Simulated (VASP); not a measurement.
Runs of VASP 6.6.1 on MgSe. The structure is that of space group F-43m (No. 216), or close to it. The cells are those of the table. 

```csv
cell,gap on the mesh (eV),pressure (GPa),largest force (eV/Å)
"a = 4.178 Å, angles 60.7°, 2 atoms",2.63,1.4,(a)
"a = 4.220 Å, angles 59.3°, 2 atoms",2.64,1.4,0.10
"a = 4.199 Å, angles 60.0°, 2 atoms",2.66,1.4,-
"a = 4.241 Å, angles 58.7°, 2 atoms",(c),1.4,(b)
"a = 4.157 Å, angles 61.3°, 2 atoms",2.59,1.4,0.23
```

Alike in all rows: task single point; level PBE; potentials or basis VASP PAW PBE potentials, release 64 (Mg, Se); no spin polarisation; k mesh 5 × 5 × 5; cutoff (eV) 600; smearing gaussian 0.01 eV.

Fill in the values left out.

(a) 0.11; (b) 0.19; (c) 2.62.

A k mesh can miss the band edges, and the runs leave out spin-orbit coupling on Se.

Run times: 5 timed runs behind this (PBE single point; inputs of 2 atoms) took 11 to 18 s of wall time each (median 17 s), on one MPI rank of AMD EPYC 9R45 (Zen 5). Launch command: `mpirun -np 1 vasp_std > vasp.out`. The hosts were shared, so the times are rough.
